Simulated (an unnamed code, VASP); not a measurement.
CdS in VASP and in the unnamed code

The input INCAR:

```
ALGO     = Normal         # electronic algorithm
EDIFF    = 1E-6           # SCF threshold, eV
ENCUT    = 500            # plane-wave cutoff, eV
GGA      = PE             # functional
GGA_COMPAT= F            
ISIF     = 2              # what is computed and relaxed
ISMEAR   = -4             # smearing method
LASPH    = T              # aspherical terms in the spheres
LCHARG   = F              # write CHGCAR
LREAL    = F              # projectors in reciprocal space
LWAVE    = F              # write WAVECAR
NBANDS   = 16             # bands
NELM     = 120            # most SCF steps
PREC     = Accurate       # precision mode
SIGMA    = 0.1            # smearing width, eV
```

The input KPOINTS:

```
k-points
0
Gamma
  10 10 10
```

POSCAR

```
CdS
1.0
    0.0000000000      2.9099991734      2.9099991734
    2.9099991734      0.0000000000      2.9099991734
    2.9099991734      2.9099991734      0.0000000000
Cd S
1 1
Direct
    0.0000000000      0.0000000000      0.0000000000
    0.7500000000      0.7500000000      0.7500000000
```

Input for the unnamed code:

```yaml
crystal:
  lattice:
    - [0.0, 2.9099991734, 2.9099991734]
    - [2.9099991734, 0.0, 2.9099991734]
    - [2.9099991734, 2.9099991734, 0.0]
  atoms:
    - { symbol: Cd, position: [0.0, 0.0, 0.0] }
    - { symbol: S, position: [0.75, 0.75, 0.75] }
basis:
  ecutwfc: 420
  ecutrho_ratio: 4
kpoints:
  mp_grid: { grid: [10, 10, 10] }
hamiltonian:
  xc: pbe
scf:
  occupations: { method: tetrahedron_uncorrected }
output:
  forces: true
  stress: true
accuracy: medium
```

Alike in both runs: task single point; functional PBE; k mesh 10 × 10 × 10; no spin polarisation.

|  | VASP | unnamed code |
| --- | --- | --- |
| version | VASP 6.6.1 | unnamed code |
| potentials or method | VASP PAW PBE potentials, release 64 (Cd, S) | scalar-relativistic, plane waves, PAW |
| plane-wave cutoff (eV) | 500 | 420 |
| occupations | tetrahedron | tetrahedron-uncorrected |
| valence electrons in the cell | 18 | 26 |

The unnamed code gave:

```
gap on the k mesh at the Fermi level (eV) : 1.16
pressure (GPa)                            : 3.3
```

**Question.** What did VASP give for the same quantities?

**Answer.** gap on the k mesh at the Fermi level (eV): 1.16; pressure (GPa): 3.7.

VASP's potentials hold 18 valence electrons a cell and the unnamed code's 26, so a difference there can come from the potentials and not from the codes. The unnamed code's warnings: band table not solved further.

How long it took:

- unnamed code: 1.6 s of wall time on 4 threads of an Arm Neoverse N1, started by `dft run input.yaml --threads 4 --pin off --max-ram 9216MiB --backend cpu --events-out ev --progress --plain --runs-dir out`.

Each time is that of a single run on a host shared with other jobs, which can slow it. A run may also have computed things that aren't shown. The unnamed code was a development build. These times show the scale of the cost.
